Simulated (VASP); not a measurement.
**Ga4Sb3As: relaxation of cell and atoms with PBE**

Ga4Sb3As:

```
CELL_PARAMETERS angstrom
4.14041 0.00000 0.00000
-2.07021 3.58570 0.00000
0.00000 0.00000 13.52259
ATOMIC_POSITIONS crystal
As 0.66667 0.33333 0.00000
Sb 0.66667 0.33333 0.50000
Sb 0.33333 0.66667 0.75000
Sb 0.33333 0.66667 0.25000
Ga 0.66667 0.33333 0.81250
Ga 0.66667 0.33333 0.31250
Ga 0.33333 0.66667 0.56250
Ga 0.33333 0.66667 0.06250
```

* Program: VASP 6.6.1
* Task: relaxation of cell and atoms
* Functional: PBE
* Potentials or basis: VASP PAW PBE potentials, release 64 (As, Sb, Ga_d)
* Cutoff: 600 eV
* k mesh: 6 × 6 × 2
* Occupations: fermi-dirac, width 0.02 eV
* Spin: no spin polarisation
* Dipole correction: no
* Further INCAR settings: ALGO = Normal; EDIFF = 1e-06; IBRION = 2; EDIFFG = -0.005; NSW = 80; ISIF = 3

```
Relaxed volume                        : 28.47 Å³/atom
Relaxed cell                          : a = 4.309 Å, b = 4.309 Å, c = 14.165 Å, α = 90.00°, β = 90.00°, γ = 120.00°
Space group after relaxing (to 0.1 Å) : P3m1 (No. 156)
Energy gained by relaxing             : 100.7 meV/atom
Ionic steps                           : 23
Pressure after relaxing               : 0.0 GPa
Largest force after relaxing          : 0.003 eV/Å
Band gap on the k mesh                : zero (bands 36 and 37 overlap by 0.13 eV)
```

Forces in eV/Å, atoms in the order of the input:
```
As   0.000  0.000  0.002
Sb   0.000  0.000  0.001
Sb   0.000  0.000  0.000
Sb   0.000  0.000 -0.001
Ga   0.000  0.000  0.002
Ga   0.000  0.000 -0.003
Ga   0.000  0.000  0.000
Ga   0.000  0.000 -0.001
```

Step by step:
```
step  energy change (eV)  largest force (eV/Å)  pressure (GPa)  volume (Å³)
   1              0.0000                1.2129            8.45       200.76
   2             -0.6384                0.4133           -2.31       241.72
   3             -0.7237                0.5766           -0.26       229.63
   4             -0.7234                0.5878           -0.07       229.03
   5             -0.7506                0.4068           -0.02       228.42
   6             -0.7819                0.2888            0.26       226.60
   7             -0.7957                0.1930            0.01       227.87
   8             -0.7959                0.1855           -0.07       228.01
   9             -0.8036                0.1051           -0.01       227.72
  10             -0.8044                0.1076            0.03       227.60
  11             -0.8052                0.0279           -0.02       227.80
  12             -0.8052                0.0289           -0.03       227.82
  13             -0.8053                0.0112            0.05       227.60
  14             -0.8053                0.0127            0.01       227.66
  15             -0.8053                0.0116            0.02       227.65
  16             -0.8053                0.0125            0.03       227.65
  17             -0.8054                0.0102           -0.06       227.83
  18             -0.8054                0.0080            0.01       227.76
  19             -0.8054                0.0080           -0.02       227.78
  20             -0.8054                0.0079            0.00       227.77
  21             -0.8054                0.0053            0.00       227.77
  22             -0.8054                0.0055            0.00       227.77
  23             -0.8054                0.0032            0.01       227.76
```

Final structure:
```
As Sb Ga
1.0
     4.30898    0.00000    0.00000
    -2.15449    3.73169    0.00000
     0.00000    0.00000   14.16458
As Sb Ga
1 3 4
Direct
  0.66667 0.33333 0.00006
  0.66667 0.33333 0.49966
  0.33333 0.66667 0.75598
  0.33333 0.66667 0.24325
  0.66667 0.33333 0.82313
  0.66667 0.33333 0.30961
  0.33333 0.66667 0.56643
  0.33333 0.66667 0.05188
```

Levels at points of the mesh, in eV from the Fermi level:
```csv
k point,band 33,band 34,band 35,band 36,band 37,band 38,band 39,band 40
"(0.00, 0.00, 0.00)",-0.51,-0.51,-0.26,0.07,0.07,0.31,0.79,1.09
"(0.50, 0.00, 0.00)",-2.06,-2.01,-1.83,-1.15,0.63,0.85,0.94,1.62
"(0.00, 0.00, 0.50)",-0.29,-0.29,-0.24,-0.07,-0.07,0.60,1.07,1.39
"(0.50, 0.00, 0.50)",-1.93,-1.77,-1.51,-1.34,0.63,0.87,1.02,1.13
```

It took 15 min on 1 thread of Intel(R) Xeon(R) 6975P-C (Granite Rapids) (shared host), peak memory 0.48 GiB.

Caveat: semilocal functionals underestimate gaps, and a narrow one can read as zero; spin-orbit coupling is left out, which moves the levels of the heavy elements.
